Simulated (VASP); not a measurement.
# ZrC in VASP: notebook, part 2 of 2

VASP 6.6.1. The steps go on from the part before.

## Step 3: Single point, PBE (strained and its atoms moved)

Contents of INCAR:

```
ALGO     = Normal         # electronic algorithm
EDIFF    = 1E-6           # SCF threshold, eV
ENCUT    = 520            # plane-wave cutoff, eV
GGA      = PE             # functional
ISIF     = 2              # what is computed and relaxed
ISMEAR   = 0              # smearing method
LASPH    = True           # aspherical terms in the spheres
LCHARG   = False          # write CHGCAR
LREAL    = False          # projectors in reciprocal space
LWAVE    = False          # write WAVECAR
NBANDS   = 24             # bands
NELM     = 60             # most SCF steps
PREC     = Accurate       # precision mode
SIGMA    = 0.1            # smearing width, eV
```

Contents of KPOINTS:

```
k-points
0
Gamma
  12 12 8
```

Contents of POSCAR:

```
ZrC
1.0
    3.6279299975      0.0000000000      0.0000000000
   -1.8139649987      3.1418795409      0.0000000000
    0.0000000000      0.0000000000      5.1827707252
Zr C
2 2
Direct
    0.3333333300      0.6666666700      0.2460247605
    0.6666666700      0.3333333300      0.7517991182
    0.0000000000      0.0000000000      0.0084104508
    0.0000000000      0.0000000000      0.4937656705
```

Potentials or basis: VASP PAW PBE potentials, release 64 (Zr_sv, C).

The run is started by

```console
$ cat potpaw_PBE.64/Zr_sv/POTCAR potpaw_PBE.64/C/POTCAR > POTCAR
$ mpirun -np 1 vasp_std > vasp.out
```

OUTCAR:

```text
EDIFF = 1E-6
   ENCUT = 520
   GGA = PE
   ISIF = 2
   ISMEAR = 0
   LASPH = True
   LREAL = False
   NELM = 60
   PREC = Accurate

 ion  position               nearest neighbor table
   1  0.333  0.667  0.246-   3 2.43   3 2.43   3 2.43   4 2.46   4 2.46   4 2.46   2 3.31   2 3.31
                             2 3.31   2 3.36   2 3.36   2 3.36
   2  0.667  0.333  0.752-   3 2.48   3 2.48   3 2.48   4 2.49   4 2.49   4 2.49   1 3.31   1 3.31
                             1 3.31   1 3.36   1 3.36   1 3.36
   3  0.000  0.000  0.008-   1 2.43   1 2.43   1 2.43   2 2.48   2 2.48   2 2.48
   4  0.000  0.000  0.494-   1 2.46   1 2.46   1 2.46   2 2.49   2 2.49   2 2.49

  LATTYP: Found a hexagonal cell.
 ALAT       =     3.6279299975
 C/A-ratio  =     1.4285751734

  Lattice vectors:

 A1 = (   3.6279299975,   0.0000000000,   0.0000000000)
 A2 = (  -1.8139649987,   3.1418795409,   0.0000000000)
 A3 = (   0.0000000000,   0.0000000000,   5.1827707252)

Analysis of symmetry for initial positions (statically):
=====================================================================
 Subroutine PRICEL returns:
 Original cell was already a primitive cell.

 Routine SETGRP: Setting up the symmetry group for a
 hexagonal supercell.

 Subroutine GETGRP returns: Found  6 space group operations
 (whereof  6 operations were pure point group operations)
 out of a pool of 24 trial point group operations.

The static configuration has the point symmetry C_3v.

Analysis of symmetry for dynamics (positions and initial velocities):
=====================================================================
 Subroutine PRICEL returns:
 Original cell was already a primitive cell.

 Routine SETGRP: Setting up the symmetry group for a
 hexagonal supercell.

 Subroutine GETGRP returns: Found  6 space group operations
 (whereof  6 operations were pure point group operations)
 out of a pool of 24 trial point group operations.

[... 121 lines left out ...]
   IALGO  =     38    algorithm
   IMIX   =      4    mixing-type and parameters
     AMIX     =   0.40;   BMIX     =  1.00
     AMIX_MAG =   1.60;   BMIX_MAG =  1.00
  volume/ion in A,a.u.               =      14.77        99.67
  Fermi-wavevector in a.u.,A,eV,Ry     =   1.334509  2.521855 24.230792  1.780913
  Thomas-Fermi vector in A             =   2.463284
   LORBIT       =      0    0 simple, 1 ext, 2 COOP (PROOUT), +10 PAW based schemes
   GGA     = PE    functional components
   LHFCALC =     F    Hartree Fock is set to
   AEXX    =    0.0000 exact exchange contribution
   IVDW    =     0    specifies the selected vdW correction
   LEPSILON=     F    determine dielectric tensor
   LRPA    =     F    only Hartree local field effects (RPA)
 non-spin polarized calculation
 Gauss-broadening in eV      SIGMA  =   0.10
  energy-cutoff  :      520.00
  volume of cell :       59.08
 maximum number of plane-waves:      1610
 NGX is ok and might be reduce to    28

 number of electron      32.0000001 magnetization

 Free energy of the ion-electron system (eV)
  ---------------------------------------------------
  ext. energy  EPLUGINS =         0.00000000
  ---------------------------------------------------
  free energy    TOTEN  =       -37.54201523 eV

  energy without entropy =      -37.53821271  energy(sigma->0) =      -37.54011397

 E-fermi :   8.7909     XC(G=0): -11.5193

 val. band max:        8.7818240543   @ k =   0.2500   0.1667   0.3750
 cond. band min:       8.8091256264   @ k =   0.2500   0.2500   0.2500
 fundamental gap:      0.0273015721
 Fermi energy:         8.7908925568

 k-point     1 :       0.0000    0.0000    0.0000
  band No.  band energies     occupation
      1     -40.2962      2.00000
      2     -40.1556      2.00000
      3     -18.6283      2.00000
      4     -18.2032      2.00000
      5     -18.2032      2.00000
      6     -18.0645      2.00000
[... 637 lines left out ...]
     23      13.3299      0.00000
     24      13.7568      0.00000

 [... further k-points ...]

------------------------ aborting loop because EDIFF is reached ----------------------------------------

  FORCE on cell =-STRESS in cart. coord.  units (eV):
  Direction    XX          YY          ZZ          XY          YZ          ZX
  --------------------------------------------------------------------------------------
  -------------------------------------------------------------------------------------
  Total       -9.8152631     -9.8152631     -3.9752202     -0.0000000      0.0000000      0.0000000
  in kB     -266.1963542   -266.1963542   -107.8105706     -0.0000000      0.0000000      0.0000000
  external PRESSURE =    -213.4010930 kB  Pullay stress =       0.0000000 kB

 VOLUME and BASIS-vectors are now :
 -----------------------------------------------------------------------------
  energy-cutoff  :      520.00
  volume of cell :       59.08
      direct lattice vectors                 reciprocal lattice vectors
     3.627929997  0.000000000  0.000000000     0.275639277  0.159140411  0.000000000
    -1.813964999  3.141879541  0.000000000     0.000000000  0.318280821  0.000000000
     0.000000000  0.000000000  5.182770725     0.000000000  0.000000000  0.192946988

 POSITION                                       TOTAL-FORCE (eV/Angst)
 -----------------------------------------------------------------------------------
     -0.00000      2.09459      1.27509        -0.000000      0.000000      0.382250
      1.81397      1.04729      3.89640        -0.000000      0.000000     -0.294684
      0.00000      0.00000      0.04359         0.000000     -0.000000     -0.309424
      0.00000      0.00000      2.55907         0.000000     -0.000000      0.221857
 -----------------------------------------------------------------------------------
    total drift:                               -0.000000      0.000000     -0.000025

  FREE ENERGIE OF THE ION-ELECTRON SYSTEM (eV)
  ---------------------------------------------------
  free  energy   TOTEN  =       -37.5420152296 eV

  energy  without entropy=      -37.5382127067  energy(sigma->0) =      -37.54011397
```

OSZICAR:

```text
N       E                     dE             d eps       ncg     rms          rms(c)
DAV:   1     0.249464921208E+03    0.24946E+03   -0.16748E+04  6288   0.132E+03
DAV:   2    -0.227643868520E+02   -0.27223E+03   -0.25818E+03  7672   0.366E+02
DAV:   3    -0.430337836601E+02   -0.20269E+02   -0.20003E+02 11208   0.794E+01
DAV:   4    -0.438060725238E+02   -0.77229E+00   -0.77167E+00  7776   0.152E+01
DAV:   5    -0.438386668495E+02   -0.32594E-01   -0.32592E-01  9832   0.225E+00    0.228E+01
DAV:   6    -0.381421382030E+02    0.56965E+01   -0.35213E+01  7704   0.274E+01    0.888E+00
DAV:   7    -0.375990758310E+02    0.54306E+00   -0.32812E+00  8856   0.866E+00    0.601E+00
DAV:   8    -0.375898382305E+02    0.92376E-02   -0.78323E-01  7864   0.489E+00    0.132E+00
DAV:   9    -0.375406967462E+02    0.49141E-01   -0.17487E-01  8112   0.217E+00    0.417E-01
DAV:  10    -0.375435618752E+02   -0.28651E-02   -0.21089E-02  8352   0.715E-01    0.375E-01
DAV:  11    -0.375420435627E+02    0.15183E-02   -0.55033E-03  8488   0.429E-01    0.948E-02
DAV:  12    -0.375420176524E+02    0.25910E-04   -0.47810E-04  8272   0.117E-01    0.161E-02
DAV:  13    -0.375420194202E+02   -0.17677E-05   -0.23560E-05  8976   0.275E-02    0.171E-02
DAV:  14    -0.375420156896E+02    0.37306E-05   -0.54148E-06  7096   0.133E-02    0.479E-03
DAV:  15    -0.375420152296E+02    0.46004E-06   -0.98480E-07  4760   0.537E-03
   1 F= -.37542015E+02 E0= -.37540114E+02  d E =-.380252E-02
```

Wall time 4 min (1 thread of Intel Xeon Platinum 8259CL at 2.50GHz (Skylake/Cascade Lake), shared host); peak memory 0.28 GiB.

Results:

```
Free energy            : -37.5420 eV
Pressure               : -21.3 GPa
Largest force          : 0.382 eV/Å
Band gap on the k mesh : zero (bands 16 and 17 overlap by 0.84 eV)
```

Forces on the atoms (eV/Å):
```
Zr   0.000  0.000  0.382
Zr   0.000  0.000 -0.295
C    0.000  0.000 -0.309
C    0.000  0.000  0.222
```

Caveat: the cell differs from its parent crystal (strained and its atoms moved); the stress differs along the axes, from -27 to -11 GPa.

## Step 4: Single point, PBE (one atom moved)

Contents of INCAR:

```
SYSTEM = ZrC
ALGO = Normal
EDIFF = 1E-6
ENCUT = 520
GGA = PE
ISIF = 2
ISMEAR = 0
LASPH = .TRUE.
LCHARG = .TRUE.
LELF = .TRUE.
LREAL = .FALSE.
LVHAR = .TRUE.
LWAVE = .FALSE.
NBANDS = 24
NELM = 80
PREC = Accurate
SIGMA = 0.1
```

Contents of KPOINTS:

```
k-points
0
G
  12 12 8
  0 0 0
```

Contents of POSCAR:

```
ZrC
1.0
    3.3914762718      0.0000000000      0.0000000000
   -1.6957381359      2.9371046077      0.0000000000
    0.0000000000      0.0000000000      5.2900530000
Zr C
2 2
Direct
    0.3333333300      0.6666666700      0.2500000000
    0.6666666700      0.3333333300      0.7500000000
    0.0153212112      0.0306424224      0.0000000000
    0.0000000000      0.0000000000      0.5000000000
```

The run is started by

```console
$ cat potpaw_PBE.64/Zr_sv/POTCAR potpaw_PBE.64/C/POTCAR > POTCAR
$ mpirun -np 1 vasp_std > vasp.out
```

Run time: 7 min. Hardware: 1 thread of Intel Xeon Platinum 8259CL at 2.50GHz (Skylake/Cascade Lake), shared host; peak memory 0.43 GiB.

The run converged. Its results:

```yaml
Free_energy: -38.2053 eV
Pressure: -1.7 GPa
Largest_force: 1.004 eV/Å
Band_gap_on_the_k_mesh: zero (bands 16 and 17 overlap by 1.27 eV)
```

Forces in eV/Å, atoms in the order of the input:
```
Zr   0.000  0.669  0.049
Zr   0.000  0.598 -0.048
C    0.000 -1.004 -0.002
C    0.000 -0.263  0.001
```

Stress tensor (GPa, compression positive):
```
-2.08  0.00  0.00
 0.00 -2.13  0.28
 0.00  0.28 -0.91
```

Levels at points of the mesh, in eV from the Fermi level:
```csv
k point,band 13,band 14,band 15,band 16,band 17,band 18,band 19,band 20
"(0.00, 0.00, 0.00)",-2.95,-1.28,-1.28,0.80,1.00,1.10,1.49,1.50
"(0.50, 0.00, 0.00)",-3.36,-3.00,-1.68,-0.89,1.31,3.90,4.03,4.06
"(0.00, 0.50, 0.00)",-3.36,-3.01,-1.64,-0.95,1.34,3.92,4.05,4.10
"(0.00, 0.00, 0.50)",-2.69,-2.61,-2.47,-2.41,3.05,3.15,3.24,3.28
"(0.50, 0.00, 0.50)",-2.98,-2.85,-2.28,-2.17,1.21,1.37,3.83,3.87
"(0.00, 0.50, 0.50)",-2.98,-2.77,-2.35,-2.21,1.15,1.46,3.81,3.91
```

Caveat: the cell differs from its parent crystal (one atom moved); forces of over 1 eV/Å act on the atoms, so gaps and moduli don't describe the material at rest.

## Step 5: Single point, PBE (one atom moved)

Contents of INCAR:

```
SYSTEM = ZrC
  PREC = Accurate
  ENCUT = 520
  EDIFF = 1E-6
  ISMEAR = 0
  SIGMA = 0.1
  LREAL = .False.
  LASPH = .True.
  NELM = 60
  ALGO = Normal
  ISIF = 2
  LWAVE = .False.
  LCHARG = .False.
  GGA = PE
  NBANDS = 24
```

Contents of KPOINTS:

```
regular mesh
0
Gamma
  12 12 8
  0 0 0
```

POSCAR: that of step 4 with these lines changed.

```diff
@@ -10,3 +10,3 @@
     0.6666666700      0.3333333300      0.7500000000
-    0.0153212112      0.0306424224      0.0000000000
+    0.0265371162      0.0000000000      0.0000000000
     0.0000000000      0.0000000000      0.5000000000
```

The run is started by

```console
$ cat potpaw_PBE.64/Zr_sv/POTCAR potpaw_PBE.64/C/POTCAR > POTCAR
$ mpirun -np 1 vasp_std > vasp.out
```

Wall time 6.5 min (1 thread of Intel Xeon Platinum 8259CL at 2.50GHz (Skylake/Cascade Lake), shared host); peak memory 0.43 GiB.

It converged, with:

```
Free energy            : -38.2053 eV
Pressure               : -1.7 GPa
Largest force          : 1.004 eV/Å
Band gap on the k mesh : zero (bands 16 and 17 overlap by 1.26 eV)
```

Forces on the atoms (eV/Å):
```
Zr   0.634 -0.036  0.049
Zr   0.634  0.036 -0.049
C   -1.004  0.000  0.000
C   -0.263  0.000  0.000
```

Stress tensor (GPa, compression positive):
```
-2.13  0.00  0.00
 0.00 -2.08 -0.28
 0.00 -0.28 -0.91
```

Levels at points of the mesh, in eV from the Fermi level:
```tsv
k point	band 13	band 14	band 15	band 16	band 17	band 18	band 19	band 20
(0.00, 0.00, 0.00)	-2.95	-1.28	-1.28	0.80	1.00	1.10	1.49	1.50
(0.50, 0.00, 0.00)	-3.36	-3.01	-1.66	-0.93	1.33	3.92	4.04	4.09
(0.00, 0.50, 0.00)	-3.35	-3.00	-1.69	-0.87	1.30	3.90	4.03	4.04
(0.00, 0.00, 0.50)	-2.67	-2.64	-2.46	-2.42	3.05	3.15	3.25	3.28
(0.50, 0.00, 0.50)	-2.98	-2.80	-2.31	-2.20	1.17	1.43	3.82	3.90
(0.00, 0.50, 0.50)	-2.98	-2.87	-2.27	-2.14	1.27	1.29	3.84	3.85
```

Caveat: the cell differs from its parent crystal (one atom moved); forces of over 1 eV/Å act on the atoms, so gaps and moduli don't describe the material at rest.

## Step 6: The runs side by side

```tsv
cell	gap on the mesh (eV)	pressure (GPa)	largest force (eV/Å)
a = 3.335, b = 3.335, c = 5.282 Å, angles 90.0, 90.0, 120.0°, 4 atoms, atomic positions A	none	6.2	1.00
a = 3.628, b = 3.628, c = 5.183 Å, angles 90.0, 90.0, 120.0°, 4 atoms, atomic positions B	none	-21.3	0.38
a = 3.391, b = 3.391, c = 5.290 Å, angles 90.0, 90.0, 120.0°, 4 atoms, atomic positions C	none	-1.7	1.00
a = 3.391, b = 3.391, c = 5.290 Å, angles 90.0, 90.0, 120.0°, 4 atoms, atomic positions D	none	-1.7	1.00
```

Alike in all rows: task single point; level PBE; potentials or basis VASP PAW PBE potentials, release 64 (Zr_sv, C); no spin polarisation; k mesh 12 × 12 × 8; cutoff (eV) 520; smearing gaussian 0.1 eV.

Caveats: forces of over 1 eV/Å act on the atoms, so gaps and moduli don't describe the material at rest (at least some runs); the cell stands under pressure (at least some runs); the stress differs along the axes, from -27 to -11 GPa (at least some runs).

Absolute energies hang on the potentials; compare differences alone.

The gap in the log of VASP goes by the Fermi energy; the results here count the filled bands.